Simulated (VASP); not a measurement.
A run of VASP 6.6.1:

INCAR

```
PREC     = Accurate       # precision mode
ENCUT    = 500            # plane-wave cutoff, eV
EDIFF    = 1E-6           # SCF threshold, eV
ISMEAR   = 0              # smearing method
SIGMA    = 0.1            # smearing width, eV
LREAL    = F              # projectors in reciprocal space
LASPH    = T              # aspherical terms in the spheres
NELM     = 120            # most SCF steps
ALGO     = Normal         # electronic algorithm
ISIF     = 2              # what is computed and relaxed
LWAVE    = F              # write WAVECAR
LCHARG   = F              # write CHGCAR
GGA      = PE             # functional
NBANDS   = 17             # bands
GGA_COMPAT= F
```

KPOINTS

```
Automatic mesh
0
Gamma
  15 15 8
```

The input POSCAR:

```
Hf
1.0
    3.2050008922      0.0000000000      0.0000000000
   -1.6025004461      2.7756121918      0.0000000000
    0.0000000000      0.0000000000      5.0665808643
Hf
2
Direct
    0.3333333333      0.6666666667      0.2500000000
    0.6666666667      0.3333333333      0.7500000000
```

Potentials or basis: VASP PAW PBE potentials, release 64 (Hf_pv).

The run is started by

```bash
$ cat potpaw_PBE.64/Hf_pv/POTCAR > POTCAR
$ mpirun -np 1 vasp_std > vasp.out
```

Hardware: 1 thread of Intel(R) Xeon(R) Processor (Emerald Rapids), with other jobs on the host.

Task: How long does it take, and how much memory?

Result: It took 68 s on 1 thread of Intel(R) Xeon(R) Processor (Emerald Rapids) (shared host), peak memory 0.22 GiB. Counts: scf iterations 12, k points 135.
